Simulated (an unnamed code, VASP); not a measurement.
AlN: VASP beside the unnamed code

INCAR

```
SYSTEM = AlN
  PREC = Accurate
  ENCUT = 600
  EDIFF = 1E-6
  ISMEAR = 0
  SIGMA = 0.1
  LREAL = .False.
  LASPH = .True.
  NELM = 60
  ALGO = Normal
  ISIF = 3
  LWAVE = .False.
  LCHARG = .False.
  GGA = PE
  IBRION = 2
  NSW = 80
  EDIFFG = -0.05
```

File KPOINTS:

```
Automatic mesh
0
Gamma
  6 6 4
  0 0 0
```

File POSCAR:

```
AlN
1.0
    3.4793693580      0.0000000000      0.0000000000
   -1.7396846790      3.0132222532      0.0000000000
    0.0000000000      0.0000000000      5.7107674597
Al N
2 2
Direct
    0.3333333333      0.6666666667      0.0000468390
    0.6666666667      0.3333333333      0.5000468390
    0.3333333333      0.6666666667      0.3749531610
    0.6666666667      0.3333333333      0.8749531610
```

Input for the unnamed code:

```yaml
crystal:
  lattice:
    - [3.479369358, 0.0, 0.0]
    - [-1.739684679, 3.0132222532, 0.0]
    - [0.0, 0.0, 5.7107674597]
  atoms:
    - { symbol: Al, position: [0.3333333333, 0.6666666667, 4.6839e-05] }
    - { symbol: Al, position: [0.6666666667, 0.3333333333, 0.500046839] }
    - { symbol: "N", position: [0.3333333333, 0.6666666667, 0.374953161] }
    - { symbol: "N", position: [0.6666666667, 0.3333333333, 0.874953161] }
basis:
  ecutwfc: 420
kpoints:
  mp_grid: { grid: [6, 6, 4] }
hamiltonian:
  xc: pbe
scf:
  occupations: { method: gaussian, width: 0.1 }
output:
  forces: true
  stress: true
  eigenvalues: true
relax:
  adjacent_minimum: "off"
  f_tol: 0.05
  max_steps: 60
  cell: { stress_tol: 0.5 }
```

Alike in both runs: task relaxation of cell and atoms; functional PBE; k mesh 6 × 6 × 4; occupations gaussian, width 0.1 eV; no spin polarisation.

|  | VASP | unnamed code |
| --- | --- | --- |
| version | VASP 6.6.1 | unnamed code |
| potentials or method | VASP PAW PBE potentials, release 64 (Al, N), cutoff 600 eV | scalar-relativistic, plane waves, PAW |
| valence electrons in the cell | 16 | 16 |

```csv
,VASP,unnamed code,unnamed code less VASP
"gap on the k mesh at the Fermi level, each at its own relaxed structure (eV)",4.06,4.04,-0.026
relaxed volume (Å³/atom),10.62,10.65,+0.027
relaxed cell length with the largest relative difference (Å),5.014,5.019,+0.0056
```

Noted on VASP's run: the volume moved by over 15 %.

Cost of the runs:

- unnamed code: 12 s of wall time on 1 thread of an Intel Xeon Platinum 8259CL (Skylake/Cascade Lake), started by `dft run input.yaml --threads 1 --pin off --max-ram 2560MiB --backend cpu --events-out ev --progress --plain --runs-dir out`.

Each time is that of a single run on a host shared with other jobs, which can slow it. The unnamed code's time covers its whole relaxation, of 8 steps. The unnamed code was a development build. These times show the scale of the cost.
